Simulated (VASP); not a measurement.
Crystal: AlAs.

```xyz
2
Lattice="0.0000 2.8859 2.8859 2.8859 0.0000 2.8859 2.8859 2.8859 0.0000" Properties=species:S:1:pos:R:3 pbc="T T T"
As    4.3289    4.3289    4.3289
Al    0.0000    0.0000    0.0000
```

Base run:

```yaml
Program: VASP 6.6.1
Functional: revPBE
Dispersion: D3(BJ)
Potentials_or_basis: VASP PAW PBE potentials, release 64 (As, Al)
Cutoff: 500 eV
k_mesh: 8 × 8 × 8
Occupations: fermi-dirac, width 0.05 eV
Spin: no spin polarisation
```

Its results: band gap on the k mesh 1.59 eV (least direct gap 1.71 eV); pressure -4.6 GPa.

Q: The run is repeated on the same cell with these changes: functional from revPBE to RPBE; dispersion from D3(BJ) to none. What comes out?

A: Band gap on the k mesh 1.62 eV (least direct gap 1.74 eV); pressure 0.0 GPa.

Several settings changed at once.

Caveats: the PAW data sets were made with another functional, which shifts forces and pressure a little; the cell stands under tension (at least some runs).

A k mesh can miss the band edges.

Wall time of the runs with 2 atoms in the input: revPBE+D3(BJ) single point, 24 s; RPBE single point, 33 s. They ran on one MPI rank of Intel Xeon 8259CL. Launch command: `mpirun -np 1 vasp_std > vasp.out`. This isn't a like-for-like benchmark. The hosts were shared with other jobs, which can slow a run.
